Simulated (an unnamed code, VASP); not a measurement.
**Ga2P in VASP and in the unnamed code**

```xyz
3
Lattice="4.7697 0.0000 0.0000 -2.3848 4.1306 0.0000 0.0000 0.0000 2.7629" Properties=species:S:1:pos:R:3 pbc="T T T"
Ga    2.3848    1.3769    1.3815
Ga    0.0000    2.7538    1.3815
P     0.0000    0.0000    0.0000
```

Change from the starting cell: species swapped into the EuGa2 type (P6/mmm, No. 191).

Alike in both runs: functional PBE; k mesh 12 × 12 × 12; occupations gaussian, width 0.1 eV; no spin polarisation.

The unnamed code relaxed the structure, and its values are those at the end. VASP's run is a single point on that final structure, the one shown.

|  | VASP | unnamed code |
| --- | --- | --- |
| version | VASP 6.6.1 | unnamed code |
| potentials or method | VASP PAW PBE potentials, release 64 (Ga_d, P) | scalar-relativistic, plane waves, PAW |
| plane-wave cutoff (eV) | 520 | 420 |
| valence electrons in the cell | 31 | 31 |

```tsv
	VASP	unnamed code	unnamed code less VASP
gap on the k mesh at the Fermi level (eV)	none	none	-
pressure (GPa)	0.0	0.0	-0.06
```

A gap of «none» marks a metal or a gap that the smearing closes.

Run times:

|  | VASP | unnamed code |
| --- | --- | --- |
| wall time | not given | 167 s |
| run on | 1 core | 1 thread |
| processor | Intel Xeon Platinum 8259CL (Skylake/Cascade Lake) | Arm Neoverse V2 |
| launch command | `mpirun -np 1 vasp_std > vasp.out` | `dft run input.yaml --threads 1 --pin off --max-ram 2560MiB --backend cpu --events-out ev --progress --plain --runs-dir out` |

Each time is that of a single run on a host shared with other jobs, which can slow it. The unnamed code's time covers its whole relaxation, of 17 steps. The unnamed code was a development build.
